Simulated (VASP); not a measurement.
# W in VASP: notebook

The runs below take W through single point, with PBE.

Program: VASP 6.6.1. These are calculated values, not measurements. Logs are shortened: lines on timing, memory, paths and dates and some standing lists are left out, and cuts for length are marked.

## (1) The cell of the first run

The cell holds a slab with vacuum, 7 atoms: a = 3.184 Å, b = 3.184 Å, c = 24.551 Å, α = 90.00°, β = 90.00°, γ = 90.00°.

## (2) Single point, PBE

File INCAR:

```
SYSTEM = W
PREC     = Accurate       ! precision mode
ENCUT    = 520            ! plane-wave cutoff, eV
EDIFF    = 1E-7           ! SCF threshold, eV
ISMEAR   = 0              ! smearing method
SIGMA    = 0.1            ! smearing width, eV
LREAL    = .FALSE.        ! projectors in reciprocal space
LASPH    = .TRUE.         ! aspherical terms in the spheres
NELM     = 80             ! most SCF steps
ALGO     = Fast           ! electronic algorithm
ISIF     = 2              ! what is computed and relaxed
LWAVE    = .FALSE.        ! write WAVECAR
LCHARG   = .FALSE.        ! write CHGCAR
LDIPOL   = .TRUE.       
IDIPOL   = 3            
DIPOL    = 0.5 0.5 0.500
GGA      = PE             ! functional
NBANDS   = 58             ! bands
```

File KPOINTS:

```
Automatic mesh
0
G
  11 11 1
  0 0 0
```

File POSCAR:

```
W
1.0
    3.1835586448      0.0000000000      0.0000000000
    0.0000000000      3.1835586448      0.0000000000
    0.0000000000      0.0000000000     24.5506759344
W
7
Direct
    0.5000000000      0.5000000000      0.3119130462
    0.0000000000      0.0000000000      0.3695294734
    0.5000000000      0.5000000000      0.4357734627
    0.0000000000      0.0000000000      0.5000000006
    0.5000000000      0.5000000000      0.5642265377
    0.0000000000      0.0000000000      0.6304705260
    0.5000000000      0.5000000000      0.6880869534
```

Potentials or basis: VASP PAW PBE potentials, release 64 (W_sv).

Started as:

```bash
$ cat potpaw_PBE.64/W_sv/POTCAR > POTCAR
$ mpirun -np 1 vasp_std > vasp.out
```

OUTCAR:

```text
SYSTEM = W
   PREC = Accurate
   ENCUT = 520
   EDIFF = 1E-7
   ISMEAR = 0
   LREAL = .FALSE.
   LASPH = .TRUE.
   NELM = 80
   ISIF = 2
   GGA = PE

 ion  position               nearest neighbor table
   1  0.500  0.500  0.312-   2 2.66   2 2.66   2 2.66   2 2.66   3 3.04
   2  0.000  0.000  0.370-   1 2.66   1 2.66   1 2.66   1 2.66   3 2.78   3 2.78   3 2.78   3 2.78
                             4 3.20
   3  0.500  0.500  0.436-   4 2.75   4 2.75   4 2.75   4 2.75   2 2.78   2 2.78   2 2.78   2 2.78
                             1 3.04   5 3.15
   4  0.000  0.000  0.500-   5 2.75   5 2.75   5 2.75   5 2.75   3 2.75   3 2.75   3 2.75   3 2.75
                             6 3.20   2 3.20
   5  0.500  0.500  0.564-   4 2.75   4 2.75   4 2.75   4 2.75   6 2.78   6 2.78   6 2.78   6 2.78
                             7 3.04   3 3.15
   6  0.000  0.000  0.630-   7 2.66   7 2.66   7 2.66   7 2.66   5 2.78   5 2.78   5 2.78   5 2.78
                             4 3.20
   7  0.500  0.500  0.688-   6 2.66   6 2.66   6 2.66   6 2.66   5 3.04

  LATTYP: Found a simple tetragonal cell.
 ALAT       =     3.1835586448
 C/A-ratio  =     7.7117083973

  Lattice vectors:

 A1 = (   3.1835586448,   0.0000000000,   0.0000000000)
 A2 = (   0.0000000000,   3.1835586448,   0.0000000000)
 A3 = (   0.0000000000,   0.0000000000,  24.5506759344)

Analysis of symmetry for initial positions (statically):
=====================================================================
 Subroutine PRICEL returns:
 Original cell was already a primitive cell.

 Routine SETGRP: Setting up the symmetry group for a
 simple tetragonal supercell.

 Subroutine GETGRP returns: Found 16 space group operations
 (whereof 16 operations were pure point group operations)
 out of a pool of 16 trial point group operations.

The static configuration has the point symmetry D_4h.

Analysis of symmetry for dynamics (positions and initial velocities):
=====================================================================
 Subroutine PRICEL returns:
 Original cell was already a primitive cell.

 Routine SETGRP: Setting up the symmetry group for a
 simple tetragonal supercell.

 Subroutine GETGRP returns: Found 16 space group operations
 (whereof 16 operations were pure point group operations)
 out of a pool of 16 trial point group operations.

The dynamic configuration has the point symmetry D_4h.

 Subroutine INISYM returns: Found 16 space group operations
 (whereof 16 operations are pure point group operations),
 and found     1 'primitive' translations

----------------------------------------------------------------------------------------

                                     Primitive cell

  volume of cell :     248.8222

  direct lattice vectors                    reciprocal lattice vectors
     3.183558645  0.000000000  0.000000000     0.314113893  0.000000000  0.000000000
     0.000000000  3.183558645  0.000000000     0.000000000  0.314113893  0.000000000
     0.000000000  0.000000000 24.550675934     0.000000000  0.000000000  0.040732076

  length of vectors
     3.183558645  3.183558645 24.550675934     0.314113893  0.314113893  0.040732076

  position of ions in fractional coordinates (direct lattice)
     0.500000000  0.500000000  0.311913046
     0.000000000  0.000000000  0.369529473
     0.500000000  0.500000000  0.435773463
     0.000000000  0.000000000  0.500000001
     0.500000000  0.500000000  0.564226538
     0.000000000  0.000000000  0.630470526
     0.500000000  0.500000000  0.688086953

  ion indices of the primitive-cell ions
   primitive index   ion index
                 1           1
                 2           2
                 3           3
                 4           4
                 5           5
                 6           6
                 7           7

----------------------------------------------------------------------------------------

 KPOINTS: Automatic mesh

Automatic generation of k-mesh.
 Grid dimensions read from file:
 generate k-points for:   11   11    1

 Generating k-lattice:

  Cartesian coordinates                     Fractional coordinates (reciprocal lattice)
     0.028555808  0.000000000  0.000000000     0.090909091  0.000000000  0.000000000
     0.000000000  0.028555808  0.000000000     0.000000000  0.090909091  0.000000000
     0.000000000  0.000000000  0.040732076     0.000000000  0.000000000  1.000000000

  Length of vectors
     0.028555808  0.028555808  0.040732076

  Shift w.r.t. Gamma in fractional coordinates (k-lattice)
     0.000000000  0.000000000  0.000000000

 Subroutine IBZKPT returns following result:
 ===========================================

 Found     21 irreducible k-points:

 Following reciprocal coordinates:
            Coordinates               Weight
  0.000000  0.000000  0.000000      1.000000
  0.090909  0.000000  0.000000      4.000000
  0.181818  0.000000  0.000000      4.000000
  0.272727  0.000000  0.000000      4.000000
  0.363636  0.000000  0.000000      4.000000
  0.454545  0.000000  0.000000      4.000000
[... 13 lines left out ...]
  0.454545  0.363636  0.000000      8.000000
  0.454545  0.454545  0.000000      4.000000
   k-points           NKPTS =     21   k-points in BZ     NKDIM =     21   number of bands    NBANDS=     58
   number of dos      NEDOS =    301   number of ions     NIONS =      7
   total plane-waves  NPLWV = 110592
   dimension x,y,z NGX =    24 NGY =   24 NGZ =  192
   dimension x,y,z NGXF=    48 NGYF=   48 NGZF=  384
   ions per type =               7
   NGX,Y,Z   is equivalent  to a cutoff of  12.53, 12.53, 13.00 a.u.
   NGXF,Y,Z  is equivalent  to a cutoff of  25.07, 25.07, 26.00 a.u.
 SYSTEM =  W
   PREC   = accura    normal or accurate (medium, high low for compatibility)
   ISTART =      0    job   : 0-new  1-cont  2-samecut
   ICHARG =      2    charge: 1-file 2-atom 10-const
   ISPIN  =      1    spin polarized calculation?
   LNONCOLLINEAR =      F non collinear calculations
   LSORBIT =      F    spin-orbit coupling
   LASPH  =      T    aspherical Exc in radial PAW
   ENCUT  =  520.0 eV  38.22 Ry    6.18 a.u.   5.92  5.92 45.65*2*pi/ulx,y,z
   NELM   =     80;   NELMIN=  2; NELMDL= -5     # of ELM steps
   EDIFF  = 0.1E-06   stopping-criterion for ELM
   LREAL  =      F    real-space projection
   EDIFFG = 0.1E-05   stopping-criterion for IOM
   NSW    =      0    number of steps for IOM
   IBRION =     -1    ionic relax: 0-MD 1-quasi-New 2-CG
   NFREE  =      0    steps in history (QN), initial steepest desc. (CG)
   ISIF   =      2    stress and relaxation
   ISYM   =      2    0-nonsym 1-usesym 2-fastsym
   POTIM  = 0.5000    time-step for ionic-motion
   TEBEG  =    0.0;   TEEND  =   0.0 temperature during run
   PSTRESS=    0.0 pullay stress
   NELECT =      98.0000    total number of electrons
   NUPDOWN=      -1.0000    fix difference up-down
   EMIN   =  10.00;   EMAX   =-10.00  energy-range for DOS
   EFERMI =   0.00;   METHOD = LEGACY
   ISMEAR =     0;   SIGMA  =   0.10  broadening in eV -4-tet -1-fermi 0-gaus
   EFERMI_NEDOS =   21; number of points for ismear=-14 and -15
   IALGO  =     68    algorithm
   IMIX   =      4    mixing-type and parameters
     AMIX     =   0.40;   BMIX     =  1.00
     AMIX_MAG =   1.60;   BMIX_MAG =  1.00
  volume/ion in A,a.u.               =      35.55       239.88
  Fermi-wavevector in a.u.,A,eV,Ry     =   1.200016  2.267702 19.592921  1.440039
  Thomas-Fermi vector in A             =   2.335864
   LORBIT       =      0    0 simple, 1 ext, 2 COOP (PROOUT), +10 PAW based schemes
   GGA     = PE    functional components
   LHFCALC =     F    Hartree Fock is set to
   AEXX    =    0.0000 exact exchange contribution
   IVDW    =     0    specifies the selected vdW correction
   LEPSILON=     F    determine dielectric tensor
   LRPA    =     F    only Hartree local field effects (RPA)
 non-spin polarized calculation
 RMM-DIIS sequential band-by-band and
 Gauss-broadening in eV      SIGMA  =   0.10
  energy-cutoff  :      520.00
  volume of cell :      248.82
 maximum number of plane-waves:      6758
 NGX is ok and might be reduce to    24

 dipolmoment           0.000000      0.000000      0.000000 electrons x Angstroem

 number of electron      97.9999983 magnetization

 dipolmoment           0.000000      0.000000     -0.000000 electrons x Angstroem

 Free energy of the ion-electron system (eV)
  ---------------------------------------------------
  ext. energy  EPLUGINS =         0.00000000
  ---------------------------------------------------
  free energy    TOTEN  =       -85.64471250 eV

  energy without entropy =      -85.62025544  energy(sigma->0) =      -85.63248397

 E-fermi :   2.8514     XC(G=0):  -7.0535

 val. band max:        2.8145499544   @ k =   0.0000   0.0000   0.0000
 cond. band min:       2.8587245843   @ k =   0.4545   0.0909   0.0000
 fundamental gap:      0.0441746299
 Fermi energy:         2.8514349124

 k-point     1 :       0.0000    0.0000    0.0000
  band No.  band energies     occupation
      1     -71.2524      2.00000
      2     -71.2230      2.00000
      3     -71.0362      2.00000
      4     -71.0318      2.00000
      5     -70.9816      2.00000
      6     -70.8647      2.00000
[... 50 lines left out ...]
     57       4.4339      0.00000
     58       4.9467      0.00000

 k-point     2 :       0.0909    0.0000    0.0000
  band No.  band energies     occupation
      1     -71.2492      2.00000
      2     -71.2214      2.00000
      3     -71.0326      2.00000
      4     -71.0286      2.00000
      5     -70.9830      2.00000
      6     -70.8675      2.00000
[... 50 lines left out ...]
     57       4.6758      0.00000
     58       5.0380      0.00000
[... 1096 lines left out ...]
     57       5.9461      0.00000
     58       6.0112      0.00000

 k-point    21 :       0.4545    0.4545    0.0000
  band No.  band energies     occupation
      1     -71.2001      2.00000
      2     -71.1954      2.00000
      3     -70.9952      2.00000
      4     -70.9605      2.00000
      5     -70.9603      2.00000
      6     -70.9162      2.00000
[... 50 lines left out ...]
     57       6.0224      0.00000
     58       6.1393      0.00000

------------------------ aborting loop because EDIFF is reached ----------------------------------------

 vacuum level on the upper side and lower side of the slab       (xc-potential included)        -0.140        -0.140

  FORCE on cell =-STRESS in cart. coord.  units (eV):
  Direction    XX          YY          ZZ          XY          YZ          ZX
  --------------------------------------------------------------------------------------
  -------------------------------------------------------------------------------------
  Total       -3.2533881     -3.2533881      0.3453455      0.0000000      0.0000000     -0.0000000
  in kB      -20.9487103    -20.9487103      2.2236952      0.0000000      0.0000000     -0.0000000
  external PRESSURE =     -13.2245751 kB  Pullay stress =       0.0000000 kB

 VOLUME and BASIS-vectors are now :
 -----------------------------------------------------------------------------
  energy-cutoff  :      520.00
  volume of cell :      248.82
      direct lattice vectors                 reciprocal lattice vectors
     3.183558645  0.000000000  0.000000000     0.314113893  0.000000000  0.000000000
     0.000000000  3.183558645  0.000000000     0.000000000  0.314113893  0.000000000
     0.000000000  0.000000000 24.550675934     0.000000000  0.000000000  0.040732076

 POSITION                                       TOTAL-FORCE (eV/Angst)
 -----------------------------------------------------------------------------------
      1.59178      1.59178      7.65768        -0.000000     -0.000000     -0.048298
      0.00000      0.00000      9.07220         0.000000      0.000000      0.003483
      1.59178      1.59178     10.69853         0.000000      0.000000     -0.002976
      0.00000      0.00000     12.27534         0.000000     -0.000000     -0.000000
      1.59178      1.59178     13.85214         0.000000     -0.000000      0.002976
      0.00000      0.00000     15.47848        -0.000000      0.000000     -0.003483
      1.59178      1.59178     16.89300         0.000000     -0.000000      0.048298
 -----------------------------------------------------------------------------------
    total drift:                                0.000000     -0.000000     -0.000000

  FREE ENERGIE OF THE ION-ELECTRON SYSTEM (eV)
  ---------------------------------------------------
  free  energy   TOTEN  =       -85.6447125019 eV

  energy  without entropy=      -85.6202554425  energy(sigma->0) =      -85.63248397

 vacuum level on the upper side and lower side of the slab         6.829         6.829
```

Run time: 14 min. Hardware: 1 thread of Oxide Virtual Turin-like, shared host; peak memory 0.41 GiB.

What came out:

| Property | Result |
| --- | --- |
| Free energy | -85.6447 eV |
| Largest force | 0.048 eV/Å |
| Band gap on the k mesh | zero (bands 49 and 50 overlap by 1.80 eV) |

Forces on the atoms (eV/Å):
```
W    0.000  0.000 -0.048
W    0.000  0.000  0.003
W    0.000  0.000 -0.003
W    0.000  0.000  0.000
W    0.000  0.000  0.003
W    0.000  0.000 -0.003
W    0.000  0.000  0.048
```

Caveat: spin-orbit coupling is left out, which moves the levels of the heavy elements.

(Part 1 of 2 ends here.)

The gap in the log of VASP goes by the Fermi energy; the results here count the filled bands.